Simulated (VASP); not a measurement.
# P (Cmce) in VASP: further runs, part 2 of 2

VASP 6.6.1. The steps go on from the part before.

## (3) Single point, PBE

This run uses another cell than the first one, of 21.18 Å³/atom.

The input, INCAR:

```
PREC = Accurate
ENCUT = 520
EDIFF = 1E-6
ISMEAR = -1
SIGMA = 0.05
LREAL = False
LASPH = True
NELM = 60
ALGO = Normal
ISIF = 2
LWAVE = False
LCHARG = False
GGA = PE
NBANDS = 18
```

The input, KPOINTS:

```
Automatic mesh
0
Gamma
  9 9 7
```

The input, POSCAR:

```
P
1.0
    1.6601582724     -5.6150920368      0.0000000000
    1.6601582724      5.6150920368      0.0000000000
    0.0000000000      0.0000000000      4.5441911093
P
4
Direct
    0.0944674488      0.9055325512      0.9141610962
    0.5944674488      0.4055325512      0.5858389038
    0.9055325512      0.0944674488      0.0858389038
    0.4055325512      0.5944674488      0.4141610962
```

Potentials or basis: VASP PAW PBE potentials, release 64 (P).

On the command line:

```console
$ cat potpaw_PBE.64/P/POTCAR > POTCAR
$ mpirun -np 1 vasp_std > vasp.out
```

OUTCAR:

```text
PREC = Accurate
   ENCUT = 520
   EDIFF = 1E-6
   ISMEAR = -1
   LREAL = False
   LASPH = True
   NELM = 60
   ISIF = 2
   GGA = PE

 ion  position               nearest neighbor table
   1  0.094  0.906  0.914-   2 2.23   2 2.23   3 2.26
   2  0.594  0.406  0.586-   1 2.23   1 2.23   4 2.26
   3  0.906  0.094  0.086-   4 2.23   4 2.23   1 2.26
   4  0.406  0.594  0.414-   3 2.23   3 2.23   2 2.26

  LATTYP: Found a base centered orthorhombic cell.
 ALAT       =     3.3203165448
 B/A-ratio  =     3.3822630831
 C/A-ratio  =     1.3686017727

  Lattice vectors:

 A1 = (   1.6601582724,  -5.6150920368,   0.0000000000)
 A2 = (   1.6601582724,   5.6150920368,   0.0000000000)
 A3 = (   0.0000000000,   0.0000000000,   4.5441911093)

Analysis of symmetry for initial positions (statically):
=====================================================================
 Subroutine PRICEL returns:
 Original cell was already a primitive cell.

 Routine SETGRP: Setting up the symmetry group for a
 base centered orthorhombic supercell.

 Subroutine GETGRP returns: Found  8 space group operations
 (whereof  4 operations were pure point group operations)
 out of a pool of  8 trial point group operations.

The static configuration has the point symmetry C_2h.
 The point group associated with its full space group is D_2h.

Analysis of symmetry for dynamics (positions and initial velocities):
=====================================================================
 Subroutine PRICEL returns:
 Original cell was already a primitive cell.

 Routine SETGRP: Setting up the symmetry group for a
 base centered orthorhombic supercell.

 Subroutine GETGRP returns: Found  8 space group operations
 (whereof  4 operations were pure point group operations)
 out of a pool of  8 trial point group operations.

The dynamic configuration has the point symmetry C_2h.
[... 122 lines left out ...]
   IMIX   =      4    mixing-type and parameters
     AMIX     =   0.40;   BMIX     =  1.00
     AMIX_MAG =   1.60;   BMIX_MAG =  1.00
  volume/ion in A,a.u.               =      21.18       142.93
  Fermi-wavevector in a.u.,A,eV,Ry     =   1.011783  1.911992 13.928337  1.023704
  Thomas-Fermi vector in A             =   2.144853
   LORBIT       =      0    0 simple, 1 ext, 2 COOP (PROOUT), +10 PAW based schemes
   GGA     = PE    functional components
   LHFCALC =     F    Hartree Fock is set to
   AEXX    =    0.0000 exact exchange contribution
   IVDW    =     0    specifies the selected vdW correction
   LEPSILON=     F    determine dielectric tensor
   LRPA    =     F    only Hartree local field effects (RPA)
 non-spin polarized calculation
  energy-cutoff  :      520.00
  volume of cell :       84.72
 maximum number of plane-waves:      2299
 NGX is ok and might be reduce to    48

 number of electron      19.9999999 magnetization

 Free energy of the ion-electron system (eV)
  ---------------------------------------------------
  ext. energy  EPLUGINS =         0.00000000
  ---------------------------------------------------
  free energy    TOTEN  =       -21.50713269 eV

  energy without entropy =      -21.50684721  energy(sigma->0) =      -21.50698995

 E-fermi :   5.4812     XC(G=0):  -9.2611

 val. band max:        5.3639466335   @ k =  -0.4444   0.4444   0.0000
 cond. band min:       5.6079821827   @ k =  -0.4444   0.4444   0.0000
 fundamental gap:      0.2440355493
 Fermi energy:         5.4812175636

 k-point     1 :       0.0000    0.0000    0.0000
  band No.  band energies     occupation
      1     -10.0751      2.00000
      2      -7.3836      2.00000
      3      -4.1909      2.00000
      4      -1.0780      2.00000
      5       0.4448      2.00000
      6       0.6474      2.00000
[... 481 lines left out ...]
      5      -0.0850      2.00000
      6       0.2192      2.00000
[... 10 lines left out ...]
     17      10.9471      0.00000
     18      11.6708      0.00000

 [... further k-points ...]

------------------------ aborting loop because EDIFF is reached ----------------------------------------

  FORCE on cell =-STRESS in cart. coord.  units (eV):
  Direction    XX          YY          ZZ          XY          YZ          ZX
  --------------------------------------------------------------------------------------
  -------------------------------------------------------------------------------------
  Total       -0.3759688     -0.0524496     -0.1687121      0.0000000     -0.0000000      0.0000000
  in kB       -7.1099966     -0.9918814     -3.1905377      0.0000000     -0.0000000      0.0000000
  external PRESSURE =      -3.7641386 kB  Pullay stress =       0.0000000 kB

 VOLUME and BASIS-vectors are now :
 -----------------------------------------------------------------------------
  energy-cutoff  :      520.00
  volume of cell :       84.72
      direct lattice vectors                 reciprocal lattice vectors
     1.660158272 -5.615092037  0.000000000     0.301176104 -0.089045735  0.000000000
     1.660158272  5.615092037  0.000000000     0.301176104  0.089045735  0.000000000
     0.000000000  0.000000000  4.544191109     0.000000000  0.000000000  0.220061167

 POSITION                                       TOTAL-FORCE (eV/Angst)
 -----------------------------------------------------------------------------------
      1.66016      4.55421      4.15412         0.000000      0.018761     -0.051546
      1.66016     -1.06089      2.66216         0.000000      0.018761      0.051546
      1.66016     -4.55421      0.39007         0.000000     -0.018761      0.051546
      1.66016      1.06089      1.88203         0.000000     -0.018761     -0.051546
 -----------------------------------------------------------------------------------
    total drift:                               -0.000000     -0.000000      0.000000

  FREE ENERGIE OF THE ION-ELECTRON SYSTEM (eV)
  ---------------------------------------------------
  free  energy   TOTEN  =       -21.5071326907 eV

  energy  without entropy=      -21.5068472088  energy(sigma->0) =      -21.50698995
```

OSZICAR:

```text
N       E                     dE             d eps       ncg     rms          rms(c)
DAV:   1     0.578758069291E+02    0.57876E+02   -0.81009E+03  3600   0.931E+02
DAV:   2    -0.177786489827E+02   -0.75654E+02   -0.72636E+02  4814   0.146E+02
DAV:   3    -0.216147823953E+02   -0.38361E+01   -0.38064E+01  4674   0.340E+01
DAV:   4    -0.216598951836E+02   -0.45113E-01   -0.45078E-01  4758   0.439E+00
DAV:   5    -0.216607876147E+02   -0.89243E-03   -0.89230E-03  4632   0.588E-01    0.996E+00
DAV:   6    -0.215521920742E+02    0.10860E+00   -0.56181E-02  4274   0.121E+00    0.591E+00
DAV:   7    -0.215066187143E+02    0.45573E-01   -0.10371E-01  4338   0.169E+00    0.260E-01
DAV:   8    -0.215069680617E+02   -0.34935E-03   -0.99276E-03  4046   0.559E-01    0.130E-01
DAV:   9    -0.215070729334E+02   -0.10487E-03   -0.40343E-04  4884   0.120E-01    0.770E-02
DAV:  10    -0.215071184621E+02   -0.45529E-04   -0.56380E-05  4320   0.402E-02    0.328E-02
DAV:  11    -0.215071320344E+02   -0.13572E-04   -0.17767E-05  4292   0.275E-02    0.876E-03
DAV:  12    -0.215071326907E+02   -0.65623E-06   -0.61825E-07  2772   0.467E-03
   1 F= -.21507133E+02 E0= -.21506990E+02  d E =-.285482E-03
```

Wall time 4.6 min (1 thread of Intel Xeon 8259CL, shared host); peak memory 0.32 GiB.

What came out:

```
Free energy            : -21.5071 eV
Pressure               : -0.4 GPa
Largest force          : 0.055 eV/Å
Band gap on the k mesh : 0.24 eV
```

Forces in eV/Å, atoms in the order of the input:
```
P    0.000  0.019 -0.052
P    0.000  0.019  0.052
P    0.000 -0.019  0.052
P    0.000 -0.019 -0.052
```

Stress tensor (GPa, compression positive):
```
-0.71  0.00  0.00
 0.00 -0.10  0.00
 0.00  0.00 -0.32
```

A k mesh can miss the band edges.

## (4) Single point, PBE (21.18 Å³/atom)

This run uses another cell than the first one, of 21.18 Å³/atom.

The input, INCAR:

```
SYSTEM = P
ALGO     = Normal         ! electronic algorithm
EDIFF    = 1E-6           ! SCF threshold, eV
ENCUT    = 520            ! plane-wave cutoff, eV
GGA      = PE             ! functional
ISIF     = 2              ! what is computed and relaxed
ISMEAR   = -1             ! smearing method
LASPH    = .True.         ! aspherical terms in the spheres
LCHARG   = .False.        ! write CHGCAR
LREAL    = .False.        ! projectors in reciprocal space
LWAVE    = .False.        ! write WAVECAR
NBANDS   = 18             ! bands
NELM     = 60             ! most SCF steps
PREC     = Accurate       ! precision mode
SIGMA    = 0.05           ! smearing width, eV
```

The input, KPOINTS:

```
k-points
0
Gamma
  9 9 7
  0 0 0
```

POSCAR is that of step 3.

On the command line:

```console
$ cat potpaw_PBE.64/P/POTCAR > POTCAR
$ mpirun -np 1 vasp_std > vasp.out
```

Wall time 5.1 min (1 thread of Intel Xeon 8259CL, shared host); peak memory 0.32 GiB.

Results (log left out):

```yaml
Free_energy: -21.5071 eV
Pressure: -0.4 GPa
Largest_force: 0.055 eV/Å
Band_gap_on_the_k_mesh: 0.24 eV
```

Forces on the atoms (eV/Å):
```
P    0.000  0.019 -0.052
P    0.000  0.019  0.052
P    0.000 -0.019  0.052
P    0.000 -0.019 -0.052
```

Stress tensor (GPa, compression positive):
```
-0.71  0.00  0.00
 0.00 -0.10  0.00
 0.00  0.00 -0.32
```

Levels at points of the mesh, in eV from the valence-band top:
```
           k point  band 7  band 8  band 9  band 10  band 11  band 12  band 13  band 14
(0.00, 0.00, 0.00)   -3.80   -2.58   -2.28    -0.98     0.81     1.22     2.09     2.91
```

A k mesh can miss the band edges.

## (5) Single point, PBE (22.03 Å³/atom)

This run uses another cell than the first one, of 22.03 Å³/atom.

The input, INCAR:

```
SYSTEM = P
  PREC = Accurate
  ENCUT = 520
  EDIFF = 1E-7
  ISMEAR = -1
  SIGMA = 0.05
  LREAL = .FALSE.
  LASPH = .TRUE.
  NELM = 60
  ALGO = Normal
  ISIF = 2
  LWAVE = .FALSE.
  LCHARG = .FALSE.
  GGA = PE
  NBANDS = 18
```

The input, KPOINTS:

```
regular mesh
0
G
  9 9 7
  0 0 0
```

The input, POSCAR:

```
P
1.0
    1.6820049656     -5.6889833004      0.0000000000
    1.6820049656      5.6889833004      0.0000000000
    0.0000000000      0.0000000000      4.6039899552
P
4
Direct
    0.0944674488      0.9055325512      0.9141610962
    0.5944674488      0.4055325512      0.5858389038
    0.9055325512      0.0944674488      0.0858389038
    0.4055325512      0.5944674488      0.4141610962
```

Potentials or basis: VASP PAW PBE potentials, release 64 (P).

On the command line:

```console
$ cat potpaw_PBE.64/P/POTCAR > POTCAR
$ mpirun -np 1 vasp_std > vasp.out
```

OUTCAR:

```text
SYSTEM = P
   PREC = Accurate
   ENCUT = 520
   EDIFF = 1E-7
   ISMEAR = -1
   LREAL = .FALSE.
   LASPH = .TRUE.
   NELM = 60
   ISIF = 2
   GGA = PE

 ion  position               nearest neighbor table
   1  0.094  0.906  0.914-   2 2.26   2 2.26   3 2.29
   2  0.594  0.406  0.586-   1 2.26   1 2.26   4 2.29
   3  0.906  0.094  0.086-   4 2.26   4 2.26   1 2.29
   4  0.406  0.594  0.414-   3 2.26   3 2.26   2 2.29

  LATTYP: Found a base centered orthorhombic cell.
 ALAT       =     3.3640099312
 B/A-ratio  =     3.3822630829
 C/A-ratio  =     1.3686017727

  Lattice vectors:

 A1 = (   1.6820049656,  -5.6889833004,   0.0000000000)
 A2 = (   1.6820049656,   5.6889833004,   0.0000000000)
 A3 = (   0.0000000000,   0.0000000000,   4.6039899552)

Analysis of symmetry for initial positions (statically):
=====================================================================
 Subroutine PRICEL returns:
 Original cell was already a primitive cell.

 Routine SETGRP: Setting up the symmetry group for a
 base centered orthorhombic supercell.

 Subroutine GETGRP returns: Found  8 space group operations
 (whereof  4 operations were pure point group operations)
 out of a pool of  8 trial point group operations.

The static configuration has the point symmetry C_2h.
 The point group associated with its full space group is D_2h.

Analysis of symmetry for dynamics (positions and initial velocities):
=====================================================================
 Subroutine PRICEL returns:
 Original cell was already a primitive cell.

 Routine SETGRP: Setting up the symmetry group for a
 base centered orthorhombic supercell.

 Subroutine GETGRP returns: Found  8 space group operations
 (whereof  4 operations were pure point group operations)
 out of a pool of  8 trial point group operations.

[... 122 lines left out ...]
   IALGO  =     38    algorithm
   IMIX   =      4    mixing-type and parameters
     AMIX     =   0.40;   BMIX     =  1.00
     AMIX_MAG =   1.60;   BMIX_MAG =  1.00
  volume/ion in A,a.u.               =      22.03       148.65
  Fermi-wavevector in a.u.,A,eV,Ry     =   0.998641  1.887158 13.568871  0.997284
  Thomas-Fermi vector in A             =   2.130878
   LORBIT       =      0    0 simple, 1 ext, 2 COOP (PROOUT), +10 PAW based schemes
   GGA     = PE    functional components
   LHFCALC =     F    Hartree Fock is set to
   AEXX    =    0.0000 exact exchange contribution
   IVDW    =     0    specifies the selected vdW correction
   LEPSILON=     F    determine dielectric tensor
   LRPA    =     F    only Hartree local field effects (RPA)
 non-spin polarized calculation
  energy-cutoff  :      520.00
  volume of cell :       88.11
 maximum number of plane-waves:      2407
 NGX is ok and might be reduce to    48

 number of electron      19.9999999 magnetization

 Free energy of the ion-electron system (eV)
  ---------------------------------------------------
  ext. energy  EPLUGINS =         0.00000000
  ---------------------------------------------------
  free energy    TOTEN  =       -21.47288842 eV

  energy without entropy =      -21.47272814  energy(sigma->0) =      -21.47280828

 E-fermi :   5.0765     XC(G=0):  -9.0948

 val. band max:        4.9199626097   @ k =  -0.4444   0.4444   0.0000
 cond. band min:       5.2422985287   @ k =  -0.4444   0.4444   0.0000
 fundamental gap:      0.3223359190
 Fermi energy:         5.0764856968

 k-point     1 :       0.0000    0.0000    0.0000
  band No.  band energies     occupation
      1     -10.1454      2.00000
      2      -7.5743      2.00000
      3      -4.4898      2.00000
      4      -1.2418      2.00000
      5      -0.0808      2.00000
      6       0.4540      2.00000
[... 481 lines left out ...]
      5      -0.5568      2.00000
      6       0.0493      2.00000
[... 10 lines left out ...]
     17      10.5200      0.00000
     18      11.3137      0.00000

 [... further k-points ...]

------------------------ aborting loop because EDIFF is reached ----------------------------------------

  FORCE on cell =-STRESS in cart. coord.  units (eV):
  Direction    XX          YY          ZZ          XY          YZ          ZX
  --------------------------------------------------------------------------------------
  -------------------------------------------------------------------------------------
  Total       -2.0389884     -1.1500629     -1.4679906      0.0000000      0.0000000      0.0000000
  in kB      -37.0765267    -20.9124957    -26.6936261      0.0000000      0.0000000      0.0000000
  external PRESSURE =     -28.2275495 kB  Pullay stress =       0.0000000 kB

 VOLUME and BASIS-vectors are now :
 -----------------------------------------------------------------------------
  energy-cutoff  :      520.00
  volume of cell :       88.11
      direct lattice vectors                 reciprocal lattice vectors
     1.682004966 -5.688983300  0.000000000     0.297264283 -0.087889166  0.000000000
     1.682004966  5.688983300  0.000000000     0.297264283  0.087889166  0.000000000
     0.000000000  0.000000000  4.603989955     0.000000000  0.000000000  0.217202907

 POSITION                                       TOTAL-FORCE (eV/Angst)
 -----------------------------------------------------------------------------------
      1.68200      4.61414      4.20879         0.000000      0.255749     -0.237834
      1.68200     -1.07485      2.69720         0.000000      0.255749      0.237834
      1.68200     -4.61414      0.39520         0.000000     -0.255749      0.237834
      1.68200      1.07485      1.90679         0.000000     -0.255749     -0.237834
 -----------------------------------------------------------------------------------
    total drift:                               -0.000000     -0.000000     -0.000000

  FREE ENERGIE OF THE ION-ELECTRON SYSTEM (eV)
  ---------------------------------------------------
  free  energy   TOTEN  =       -21.4728884164 eV

  energy  without entropy=      -21.4727281431  energy(sigma->0) =      -21.47280828
```

OSZICAR:

```text
N       E                     dE             d eps       ncg     rms          rms(c)
DAV:   1     0.588573518744E+02    0.58857E+02   -0.80684E+03  3600   0.927E+02
DAV:   2    -0.175450042913E+02   -0.76402E+02   -0.73190E+02  4732   0.147E+02
DAV:   3    -0.215551078219E+02   -0.40101E+01   -0.39788E+01  4804   0.344E+01
DAV:   4    -0.216038032097E+02   -0.48695E-01   -0.48647E-01  4706   0.451E+00
DAV:   5    -0.216047909800E+02   -0.98777E-03   -0.98763E-03  4694   0.618E-01    0.938E+00
DAV:   6    -0.215128492436E+02    0.91942E-01   -0.44605E-02  4298   0.107E+00    0.557E+00
DAV:   7    -0.214721355780E+02    0.40714E-01   -0.85744E-02  4414   0.153E+00    0.214E-01
DAV:   8    -0.214726969434E+02   -0.56137E-03   -0.72789E-03  4068   0.474E-01    0.114E-01
DAV:   9    -0.214728206555E+02   -0.12371E-03   -0.32231E-04  4904   0.106E-01    0.727E-02
DAV:  10    -0.214728735626E+02   -0.52907E-04   -0.45698E-05  4246   0.365E-02    0.288E-02
DAV:  11    -0.214728877579E+02   -0.14195E-04   -0.18133E-05  4284   0.271E-02    0.599E-03
DAV:  12    -0.214728885523E+02   -0.79447E-06   -0.83741E-07  4650   0.519E-03    0.207E-03
DAV:  13    -0.214728884292E+02    0.12311E-06   -0.14308E-07  3308   0.220E-03    0.652E-04
DAV:  14    -0.214728884164E+02    0.12816E-07   -0.91156E-09  2158   0.621E-04
   1 F= -.21472888E+02 E0= -.21472808E+02  d E =-.160273E-03
```

Wall time 5.4 min (1 thread of Intel Xeon 8259CL, shared host); peak memory 0.32 GiB.

Results:

```yaml
Free_energy: -21.4729 eV
Pressure: -2.8 GPa
Largest_force: 0.349 eV/Å
Band_gap_on_the_k_mesh: 0.32 eV
```

Forces in eV/Å, atoms in the order of the input:
```
P    0.000  0.256 -0.238
P    0.000  0.256  0.238
P    0.000 -0.256  0.238
P    0.000 -0.256 -0.238
```

## (6) Overview

| task | cell | k mesh | cutoff (eV) | gap on the mesh (eV) | pressure (GPa) | largest force (eV/Å) |
| --- | --- | --- | --- | --- | --- | --- |
| relaxation of cell and atoms | relaxed from a = 5.505, b = 5.505, c = 4.380 Å, angles 90.0, 90.0, 145.0°, 4 atoms, atomic positions A | 6 × 6 × 4 | 600 | 0.16 | 0.0 | 0.01 |
| single point | a = 5.855, b = 5.855, c = 4.544 Å, angles 90.0, 90.0, 147.1°, 4 atoms, atomic positions B | 9 × 9 × 7 | 520 | 0.24 | -0.4 | 0.05 |
| single point | a = 5.932, b = 5.932, c = 4.604 Å, angles 90.0, 90.0, 147.1°, 4 atoms, atomic positions B | 9 × 9 × 7 | 520 | 0.32 | -2.8 | 0.35 |

Alike in all rows: level PBE; potentials or basis VASP PAW PBE potentials, release 64 (P); no spin polarisation; smearing fermi-dirac 0.05 eV.

Absolute energies hang on the potentials; compare differences alone.
